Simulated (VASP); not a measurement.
# Mn (Pm-3m) in VASP: a series of runs

The runs below take Mn through relaxation of cell and atoms, single point, with r2SCAN.

All numbers are computed with VASP 6.6.1; they aren't measurements. Logs are shortened: lines on timing, memory, paths and dates and some standing lists are left out, and cuts for length are marked.

## 1. The cell of the first run

The structure is cubic, space group Pm-3m (No. 221). Conventional cell: a = 2.332 Å, b = 2.332 Å, c = 2.332 Å, α = 90.00°, β = 90.00°, γ = 90.00°. Within 3.1 Å of Mn (site symmetry m-3m) lie 6 Mn at 2.33 Å.

## 2. Relaxation of cell and atoms, r2SCAN

Input file POSCAR:

```
Mn
1.0
    2.3324620846      0.0000000000      0.0000000000
    0.0000000000      2.3324620846      0.0000000000
    0.0000000000      0.0000000000      2.3324620846
Mn
1
Direct
    0.0000000000      0.0000000000      0.0000000000
```

Input file INCAR.step1:

```
SYSTEM = Mn
ALGO = Normal ; EDIFF = 1E-4
ENCUT = 600 ; GGA = PE
ISMEAR = -1 ; LASPH = .TRUE.
LCHARG = .FALSE. ; LREAL = .FALSE.
LWAVE = .TRUE. ; NELM = 80
PREC = Accurate ; SIGMA = 0.1
```

Input file INCAR.step2:

```
SYSTEM = Mn
ALGO = Normal ; EDIFF = 1E-6
EDIFFG = -0.01 ; ENCUT = 600
IBRION = 2 ; ISIF = 3
ISMEAR = -1 ; ISTART = 1
LASPH = .TRUE. ; LCHARG = .FALSE.
LMIXTAU = .TRUE. ; LREAL = .FALSE.
LWAVE = .FALSE. ; METAGGA = R2SCAN
NELM = 80 ; NSW = 80
PREC = Accurate ; SIGMA = 0.1
```

Input file KPOINTS:

```
k-points
0
G
  13 13 13
  0 0 0
```

Potentials or basis: VASP PAW PBE potentials, release 64 (Mn_pv).

Started as:

```sh
> cat potpaw_PBE.64/Mn_pv/POTCAR > POTCAR
> cp INCAR.step1 INCAR
> mpirun -np 1 vasp_std > vasp.out
> cp INCAR.step2 INCAR
> mpirun -np 1 vasp_std > vasp.out
```

OUTCAR:

```text
SYSTEM = Mn
   EDIFF = 1E-6
   EDIFFG = -0.01
   ENCUT = 600
   IBRION = 2
   ISIF = 3
   ISMEAR = -1
   ISTART = 1
   LASPH = .TRUE.
   LREAL = .FALSE.
   METAGGA = R2SCAN
   NELM = 80
   NSW = 80
   PREC = Accurate

 ion  position               nearest neighbor table
   1  0.000  0.000  0.000-

  LATTYP: Found a simple cubic cell.
 ALAT       =     2.3324620846

  Lattice vectors:

 A1 = (   2.3324620846,   0.0000000000,   0.0000000000)
 A2 = (   0.0000000000,   2.3324620846,   0.0000000000)
 A3 = (   0.0000000000,   0.0000000000,   2.3324620846)

Analysis of symmetry for initial positions (statically):
=====================================================================
 Subroutine PRICEL returns:
 Original cell was already a primitive cell.

 Routine SETGRP: Setting up the symmetry group for a
 simple cubic supercell.

 Subroutine GETGRP returns: Found 48 space group operations
 (whereof 48 operations were pure point group operations)
 out of a pool of 48 trial point group operations.

The static configuration has the point symmetry O_h .

Analysis of symmetry for dynamics (positions and initial velocities):
=====================================================================
 Subroutine PRICEL returns:
 Original cell was already a primitive cell.

 Routine SETGRP: Setting up the symmetry group for a
 simple cubic supercell.

 Subroutine GETGRP returns: Found 48 space group operations
 (whereof 48 operations were pure point group operations)
 out of a pool of 48 trial point group operations.

The dynamic configuration has the point symmetry O_h .

 Subroutine INISYM returns: Found 48 space group operations
 (whereof 48 operations are pure point group operations),
 and found     1 'primitive' translations

----------------------------------------------------------------------------------------

                                     Primitive cell

  volume of cell :      12.6895

  direct lattice vectors                    reciprocal lattice vectors
     2.332462085  0.000000000  0.000000000     0.428731514  0.000000000  0.000000000
     0.000000000  2.332462085  0.000000000     0.000000000  0.428731514  0.000000000
     0.000000000  0.000000000  2.332462085     0.000000000  0.000000000  0.428731514

  length of vectors
     2.332462085  2.332462085  2.332462085     0.428731514  0.428731514  0.428731514

  position of ions in fractional coordinates (direct lattice)
     0.000000000  0.000000000  0.000000000

  ion indices of the primitive-cell ions
   primitive index   ion index
                 1           1

----------------------------------------------------------------------------------------

 KPOINTS: k-points

Automatic generation of k-mesh.
 Grid dimensions read from file:
 generate k-points for:   13   13   13

 Generating k-lattice:

  Cartesian coordinates                     Fractional coordinates (reciprocal lattice)
     0.032979347  0.000000000  0.000000000     0.076923077  0.000000000  0.000000000
     0.000000000  0.032979347  0.000000000     0.000000000  0.076923077  0.000000000
     0.000000000  0.000000000  0.032979347     0.000000000  0.000000000  0.076923077

  Length of vectors
     0.032979347  0.032979347  0.032979347

  Shift w.r.t. Gamma in fractional coordinates (k-lattice)
     0.000000000  0.000000000  0.000000000

 Subroutine IBZKPT returns following result:
 ===========================================

 Found     84 irreducible k-points:

 Following reciprocal coordinates:
            Coordinates               Weight
  0.000000  0.000000  0.000000      1.000000
  0.076923  0.000000  0.000000      6.000000
  0.153846  0.000000  0.000000      6.000000
  0.230769  0.000000  0.000000      6.000000
  0.307692  0.000000  0.000000      6.000000
  0.384615  0.000000  0.000000      6.000000
[... 16 lines left out ...]
  0.307692  0.307692  0.000000     12.000000
  0.384615  0.307692  0.000000     24.000000
 [... further k-points ...]
   k-points           NKPTS =     84   k-points in BZ     NKDIM =     84   number of bands    NBANDS=     10
   number of dos      NEDOS =    301   number of ions     NIONS =      1
   total plane-waves  NPLWV =   8000
   dimension x,y,z NGX =    20 NGY =   20 NGZ =   20
   dimension x,y,z NGXF=    40 NGYF=   40 NGZF=   40
   ions per type =               1
   NGX,Y,Z   is equivalent  to a cutoff of  14.25, 14.25, 14.25 a.u.
   NGXF,Y,Z  is equivalent  to a cutoff of  28.51, 28.51, 28.51 a.u.
 SYSTEM =  Mn
   PREC   = accura    normal or accurate (medium, high low for compatibility)
   ISTART =      1    job   : 0-new  1-cont  2-samecut
   ICHARG =      0    charge: 1-file 2-atom 10-const
   ISPIN  =      1    spin polarized calculation?
   LNONCOLLINEAR =      F non collinear calculations
   LSORBIT =      F    spin-orbit coupling
   LASPH  =      T    aspherical Exc in radial PAW
   ENCUT  =  600.0 eV  44.10 Ry    6.64 a.u.   4.66  4.66  4.66*2*pi/ulx,y,z
   NELM   =     80;   NELMIN=  2; NELMDL=  0     # of ELM steps
   EDIFF  = 0.1E-05   stopping-criterion for ELM
   LREAL  =      F    real-space projection
   EDIFFG = -.1E-01   stopping-criterion for IOM
   NSW    =     80    number of steps for IOM
   IBRION =      2    ionic relax: 0-MD 1-quasi-New 2-CG
   NFREE  =      1    steps in history (QN), initial steepest desc. (CG)
   ISIF   =      3    stress and relaxation
   ISYM   =      2    0-nonsym 1-usesym 2-fastsym
   POTIM  = 0.5000    time-step for ionic-motion
   TEBEG  =    0.0;   TEEND  =   0.0 temperature during run
   PSTRESS=    0.0 pullay stress
   NELECT =      13.0000    total number of electrons
   NUPDOWN=      -1.0000    fix difference up-down
   EMIN   =  10.00;   EMAX   =-10.00  energy-range for DOS
   EFERMI =   0.00;   METHOD = LEGACY
   ISMEAR =    -1;   SIGMA  =   0.10  broadening in eV -4-tet -1-fermi 0-gaus
   EFERMI_NEDOS =   21; number of points for ismear=-14 and -15
   IALGO  =     38    algorithm
   IMIX   =      4    mixing-type and parameters
     AMIX     =   0.40;   BMIX     =  1.00
     AMIX_MAG =   1.60;   BMIX_MAG =  1.00
  volume/ion in A,a.u.               =      12.69        85.63
  Fermi-wavevector in a.u.,A,eV,Ry     =   1.650345  3.118699 37.057344  2.723638
  Thomas-Fermi vector in A             =   2.739310
   LORBIT       =      0    0 simple, 1 ext, 2 COOP (PROOUT), +10 PAW based schemes
   METAGGA = R2SCAN    functional components
   LHFCALC =     F    Hartree Fock is set to
   AEXX    =    0.0000 exact exchange contribution
   IVDW    =     0    specifies the selected vdW correction
   LEPSILON=     F    determine dielectric tensor
   LRPA    =     F    only Hartree local field effects (RPA)
 conjugate gradient relaxation of ions
 non-spin polarized calculation
  energy-cutoff  :      600.00
  volume of cell :       12.69
 maximum number of plane-waves:       449
 NGX is ok and might be reduce to    20
   NGX =  9   NGY =  9   NGZ =  9

--------------------------------------- Ionic step        1  -------------------------------------------

 number of electron      13.0000013 magnetization

 Free energy of the ion-electron system (eV)
  ---------------------------------------------------
  ext. energy  EPLUGINS =         0.00000000
  ---------------------------------------------------
  free energy    TOTEN  =       -13.32253823 eV

  energy without entropy =      -13.25910844  energy(sigma->0) =      -13.29082333

------------------------ aborting loop because EDIFF is reached ----------------------------------------

  FORCE on cell =-STRESS in cart. coord.  units (eV):
  Direction    XX          YY          ZZ          XY          YZ          ZX
  --------------------------------------------------------------------------------------
  -------------------------------------------------------------------------------------
  Total       -1.3939292     -1.3939292     -1.3939292      0.0000000      0.0000000      0.0000000
  in kB     -175.9979196   -175.9979196   -175.9979196      0.0000000      0.0000000      0.0000000
  external PRESSURE =    -175.9979196 kB  Pullay stress =       0.0000000 kB

 VOLUME and BASIS-vectors are now :
 -----------------------------------------------------------------------------
  energy-cutoff  :      600.00
  volume of cell :       12.69
      direct lattice vectors                 reciprocal lattice vectors
     2.332462085  0.000000000  0.000000000     0.428731514  0.000000000  0.000000000
     0.000000000  2.332462085  0.000000000     0.000000000  0.428731514  0.000000000
     0.000000000  0.000000000  2.332462085     0.000000000  0.000000000  0.428731514

 POSITION                                       TOTAL-FORCE (eV/Angst)
 -----------------------------------------------------------------------------------
      0.00000      0.00000      0.00000         0.000000      0.000000      0.000000
 -----------------------------------------------------------------------------------
    total drift:                                0.000000      0.000000      0.000000

  FREE ENERGIE OF THE ION-ELECTRON SYSTEM (eV)
  ---------------------------------------------------
  free  energy   TOTEN  =       -13.3225382278 eV

  energy  without entropy=      -13.2591084416  energy(sigma->0) =      -13.29082333

--------------------------------------- Ionic step        2  -------------------------------------------

 number of electron      12.9999991 magnetization

 E-fermi :  11.5306     XC(G=0): -15.4881

 val. band max:       11.5011313692   @ k =   0.3846   0.3846   0.0769
 cond. band min:      11.5449061775   @ k =   0.2308   0.2308   0.1538
 fundamental gap:      0.0437748083
 Fermi energy:        11.5306222332

 k-point     1 :       0.0000    0.0000    0.0000
  band No.  band energies     occupation
      1     -37.9485      2.00000
      2     -37.9485      2.00000
      3     -37.9485      2.00000
      4       2.3076      2.00000
      5       6.7305      2.00000
      6       6.7305      2.00000
      7      13.6792      0.00000
      8      13.6792      0.00000
      9      13.6792      0.00000
     10      34.8506      0.00000

 k-point     2 :       0.0769    0.0000    0.0000
  band No.  band energies     occupation
      1     -38.0320      2.00000
      2     -37.9414      2.00000
      3     -37.9414      2.00000
      4       2.5355      2.00000
      5       6.7797      2.00000
      6       6.9018      2.00000
      7      13.5265      0.00000
      8      13.5265      0.00000
      9      13.6908      0.00000
     10      32.7923      0.00000
[... 343 lines left out ...]
 POSITION                                       TOTAL-FORCE (eV/Angst)
 -----------------------------------------------------------------------------------
      0.00000      0.00000      0.00000         0.000000      0.000000      0.000000
 -----------------------------------------------------------------------------------
    total drift:                                0.000000      0.000000      0.000000

  FREE ENERGIE OF THE ION-ELECTRON SYSTEM (eV)
  ---------------------------------------------------
  free  energy   TOTEN  =       -13.3895671668 eV

  energy  without entropy=      -13.3329256014  energy(sigma->0) =      -13.36124638

--------------------------------------- Ionic step        4  -------------------------------------------

 number of electron      12.9999993 magnetization

 Free energy of the ion-electron system (eV)
  ---------------------------------------------------
  ext. energy  EPLUGINS =         0.00000000
  ---------------------------------------------------
  free energy    TOTEN  =       -13.38963199 eV

  energy without entropy =      -13.33316716  energy(sigma->0) =      -13.36139958

 E-fermi :   9.8425     XC(G=0): -14.7051

 val. band max:        9.8389672008   @ k =   0.4615   0.1538   0.0000
 cond. band min:       9.8674366836   @ k =   0.3846   0.3846   0.0769
 fundamental gap:      0.0284694829
 Fermi energy:         9.8425000676

 k-point     1 :       0.0000    0.0000    0.0000
  band No.  band energies     occupation
      1     -39.7062      2.00000
      2     -39.7062      2.00000
      3     -39.7062      2.00000
      4       1.1757      2.00000
      5       5.6730      2.00000
      6       5.6730      2.00000
      7      11.6702      0.00000
      8      11.6702      0.00000
      9      11.6702      0.00000
     10      31.5765      0.00000

 k-point     2 :       0.0769    0.0000    0.0000
  band No.  band energies     occupation
      1     -39.7650      2.00000
      2     -39.7013      2.00000
      3     -39.7013      2.00000
      4       1.3831      2.00000
      5       5.7152      2.00000
      6       5.8140      2.00000
      7      11.5433      0.00000
      8      11.5433      0.00000
      9      11.6798      0.00000
     10      29.5701      0.00000
[... 308 lines left out ...]
 POSITION                                       TOTAL-FORCE (eV/Angst)
 -----------------------------------------------------------------------------------
      0.00000      0.00000      0.00000         0.000000      0.000000      0.000000
 -----------------------------------------------------------------------------------
    total drift:                                0.000000      0.000000      0.000000

  FREE ENERGIE OF THE ION-ELECTRON SYSTEM (eV)
  ---------------------------------------------------
  free  energy   TOTEN  =       -13.3896319880 eV

  energy  without entropy=      -13.3331671642  energy(sigma->0) =      -13.36139958

 reached required accuracy - stopping structural energy minimisation
```

It took 2.2 min on 1 thread of Intel Xeon Platinum 8259CL at 2.50GHz (Skylake/Cascade Lake), shared host; peak memory 0.14 GiB.

What came out:

```
Free energy                            : -13.3896 eV
Relaxed volume                         : 11.57 Å³/atom
Relaxed cell                           : a = 2.261 Å, b = 2.261 Å, c = 2.261 Å, α = 90.00°, β = 90.00°, γ = 90.00°
Space group after relaxing (to 0.05 Å) : Pm-3m (No. 221)
Energy gained by relaxing              : 67.1 meV/atom
Ionic steps                            : 4
Pressure after relaxing                : -0.1 GPa
```

Step by step:
| step | energy change (eV) | largest force (eV/Å) | pressure (GPa) | volume (Å³) |
| --- | --- | --- | --- | --- |
| 1 | 0.0000 | 0.0000 | -17.60 | 12.69 |
| 2 | 0.0564 | 0.0000 | 34.64 | 10.30 |
| 3 | -0.0670 | 0.0000 | -0.66 | 11.59 |
| 4 | -0.0671 | 0.0000 | -0.13 | 11.57 |

Final structure:
```cif
data_structure
_symmetry_space_group_name_H-M 'P 1'
_symmetry_Int_Tables_number 1
_cell_length_a 2.2615
_cell_length_b 2.2615
_cell_length_c 2.2615
_cell_angle_alpha 90.000
_cell_angle_beta 90.000
_cell_angle_gamma 90.000
_cell_volume 11.57
loop_
_atom_site_label
_atom_site_type_symbol
_atom_site_fract_x
_atom_site_fract_y
_atom_site_fract_z
_atom_site_occupancy
Mn1 Mn 0.00000 0.00000 0.00000 1
```

Levels at points of the mesh, in eV from the Fermi level:
```
           k point  band 4  band 5  band 6  band 7  band 8  band 9
(0.00, 0.00, 0.00)   -8.67   -4.17   -4.17    1.83    1.83    1.83
```

Caveat: the PAW data sets were made with another functional, which shifts forces and pressure a little; the run has no spin polarisation.

[end of part 1 of 2]
